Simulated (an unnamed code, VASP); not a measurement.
Al4Cl in VASP and in the unnamed code

```xyz
5
Lattice="-2.1757 2.1757 5.3329 2.1757 -2.1757 5.3329 2.1757 2.1757 -5.3329" Properties=species:S:1:pos:R:3 pbc="T T T"
Al    2.1757    0.0000    2.6665
Al    0.0000    2.1757    2.6665
Al    0.0000    0.0000    4.1052
Al    0.0000    0.0000    6.5607
Cl    0.0000    0.0000    0.0000
```

Change from the starting cell: species swapped into the SrIn4 type (I4/mmm, No. 139).

Alike in both runs: task relaxation of cell and atoms; functional PBE; k mesh 6 × 6 × 6; occupations gaussian, width 0.1 eV; no spin polarisation.

|  | VASP | unnamed code |
| --- | --- | --- |
| version | VASP 6.6.1 | unnamed code |
| potentials or method | VASP PAW PBE potentials, release 64 (Al, Cl) | scalar-relativistic, plane waves, PAW |
| plane-wave cutoff (eV) | 600 | 420 |
| valence electrons in the cell | 19 | 19 |

VASP gave:

```
gap on the k mesh at the Fermi level, each at its own relaxed structure (eV)  : none
relaxed volume (Å³/atom)                                                      : 20.29
relaxed length of the cell vector where the two differ most in proportion (Å) : 7.145
```

Problem. Which values does the unnamed code return?

Solution. gap on the k mesh at the Fermi level, each at its own relaxed structure (eV): none; relaxed volume (Å³/atom): 20.33; relaxed length of the cell vector where the two differ most in proportion (Å): 7.147.

A gap of «none» marks a metal or a gap that the smearing closes.

Cost of the runs:

- unnamed code: 69 s of wall time on 1 thread of an Intel Xeon at 2.5 GHz (Skylake/Cascade Lake), started by `dft run input.yaml --threads 1 --pin off --max-ram 2560MiB --backend cpu --events-out ev --progress --plain --runs-dir out`.

Each run was timed once on a host shared with other jobs, which can slow it. The unnamed code's time covers its whole relaxation, of 11 steps. The unnamed code was a development build.
